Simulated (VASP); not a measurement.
## Cr: single point with PBE

The system is Cr.

```
Cr
1.0
    -1.44195    1.44195    1.44195
     1.44195   -1.44195    1.44195
     1.44195    1.44195   -1.44195
Cr
1
Direct
  0.00000 0.00000 0.00000
```

```
Program                : VASP 6.6.1
Task                   : single point
Functional             : PBE
Potentials or basis    : VASP PAW PBE potentials, release 64 (Cr_pv)
Cutoff                 : 500 eV
k mesh                 : 13 × 13 × 13
Occupations            : fermi-dirac, width 0.05 eV
Spin                   : collinear spin, ferromagnetic start
Starting moments       : [0.58] μB
Fixed moment           : 0.6 μB
Dipole correction      : no
Further INCAR settings : ALGO = Normal; EDIFF = 1e-06; NBANDS = 16
```

| Item | Value |
| --- | --- |
| Pressure | -6.1 GPa |
| Net moment | 0.60 μB per cell |
| Site moments | Cr +0.56 μB |
| Valence electrons inside the program's atomic spheres | Cr 10.98 |

Run time: 40 s on 1 thread of Intel(R) Xeon(R) Processor (Emerald Rapids), with other jobs on the host, peak memory 0.14 GiB.

Caveat: the cell stands under tension; the total moment is fixed, so each spin has its own Fermi level and the state may be an excited one.
